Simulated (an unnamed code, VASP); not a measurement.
## Two plane-wave programs on Hf16O31

```
CELL_PARAMETERS angstrom
3.55802 -3.55802 -5.17186
3.55802 -3.55802 5.17186
-7.11604 -7.11604 0.00000
ATOMIC_POSITIONS crystal
Hf 0.73356 0.24881 0.75626
Hf 0.25327 0.74844 0.74989
Hf 0.50012 0.00101 0.50108
Hf 0.99876 0.49508 0.49912
Hf 0.25410 0.75034 0.25011
Hf 0.74832 0.24911 0.24814
Hf 0.00073 0.49593 0.99927
Hf 0.50059 0.01549 0.99301
Hf 0.99999 0.99817 0.00034
Hf 0.49943 0.50541 0.00216
Hf 0.75106 0.74937 0.74891
Hf 0.24384 0.24983 0.74694
Hf 0.50100 0.50151 0.50060
Hf 0.99983 0.99675 0.49853
Hf 0.24781 0.24818 0.24859
Hf 0.75246 0.74943 0.25074
O 0.02377 0.72569 0.87468
O 0.27499 0.97558 0.62698
O 0.77502 0.47484 0.62455
O 0.02500 0.72417 0.37462
O 0.52360 0.22547 0.37444
O 0.77363 0.47417 0.12225
O 0.27434 0.97408 0.12472
O 0.71570 0.51856 0.87029
O 0.23095 0.03387 0.87908
O 0.47856 0.27744 0.63156
O 0.97575 0.77494 0.62541
O 0.22656 0.02357 0.37503
O 0.72563 0.52260 0.37419
O 0.97423 0.77347 0.12387
O 0.47161 0.27050 0.11729
O 0.97346 0.27743 0.86783
O 0.47176 0.77567 0.88138
O 0.72515 0.02472 0.62582
O 0.22549 0.52648 0.62440
O 0.47404 0.77196 0.38271
O 0.97735 0.27521 0.36649
O 0.22276 0.52375 0.12469
O 0.72454 0.02399 0.12351
O 0.76833 0.98081 0.87470
O 0.27997 0.46920 0.87458
O 0.52267 0.72400 0.63025
O 0.03120 0.22798 0.61310
O 0.27684 0.47252 0.37450
O 0.77305 0.97623 0.37464
O 0.02518 0.22652 0.11901
O 0.52125 0.71796 0.13614
```

Alike in both runs: task single point; functional PBE; k mesh 2 × 2 × 1; occupations gaussian, width 0.05 eV; collinear spin.

|  | VASP | unnamed code |
| --- | --- | --- |
| version | VASP 6.6.1 | unnamed code |
| potentials or method | VASP PAW PBE potentials, release 64 (Hf_pv, O) | scalar-relativistic, plane waves, PAW |
| plane-wave cutoff (eV) | 520 | 420 |
| valence electrons in the cell | 346 | 602 |

The unnamed code gave:

```
gap on the k mesh at the Fermi level (eV) : 1.72
rms of the force components (eV/Å)        : 0.010
net moment per atom (μB)                  : 0.00
```

Task: What did VASP give for the same quantities?

Result: gap on the k mesh at the Fermi level (eV): 1.72; rms of the force components (eV/Å): 0.030; net moment per atom (μB): 0.00.

Atom by atom the forces differ by 0.026 eV/Å (rms over components). VASP's potentials hold 346 valence electrons a cell and the unnamed code's 602, so a difference there can come from the potentials and not from the codes. The unnamed code's warnings: seeded moment not kept.

The k mesh is coarse, so the values compare programs but aren't converged. Neither program's run includes spin-orbit coupling.

Time and hardware:

- unnamed code: 180 s of wall time on 4 threads of an Arm Neoverse V1, started by `dft run input.yaml --threads 4 --pin off --max-ram 10240MiB --backend cpu --events-out ev --progress --plain --runs-dir out`.

Each run was timed once on a shared host, so it is rough. A time includes anything else that the run computed. The unnamed code was a development build. These times show the scale of the cost.
